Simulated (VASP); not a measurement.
Input of a VASP 6.6.1 run:

The input INCAR:

```
PREC = Accurate
ENCUT = 400
EDIFF = 1E-6
ISMEAR = 0
SIGMA = 0.02
LREAL = False
LASPH = True
NELM = 120
ALGO = Normal
ISIF = 2
LWAVE = False
LCHARG = True
LDIPOL = True
IDIPOL = 3
DIPOL = 0.5 0.5 0.500
GGA = PE
IVDW = 12
LELF = True
LVHAR = True
LVACPOTAV = True
NBANDS = 11
GGA_COMPAT = False
NELMDL = -8
```

KPOINTS

```
regular mesh
0
Gamma
  9 9 1
```

The input POSCAR:

```
AlAs
1.0
    3.8130000000      0.0000000000      0.0000000000
   -1.9065000000      3.3021548646      0.0000000000
    0.0000000000      0.0000000000     28.0000000000
Al As
1 1
Direct
    0.3333333333      0.6666666667      0.5127500000
    0.6666666667      0.3333333333      0.4872500000
```

Potentials or basis: VASP PAW PBE potentials, release 64 (Al, As).

Launch:

```bash
$ cat potpaw_PBE.64/Al/POTCAR potpaw_PBE.64/As/POTCAR > POTCAR
$ mpirun -np 1 vasp_std > vasp.out
```

What does it give for the largest force?

0.010 eV/Å.

What does it give for the dispersion energy per atom?

-0.149 eV.

Estimate the band gap on the k mesh.

1.68 eV (least direct gap 1.98 eV).

Forces in eV/Å, atoms in the order of the input:
```
Al   0.000  0.000  0.010
As   0.000  0.000 -0.010
```

Cost: the PBE+D3(BJ) single point behind this (2 atoms in its input) took 94 s of wall time on one MPI rank of Intel Xeon (Emerald Rapids). The host was shared with other jobs, which can slow a run.
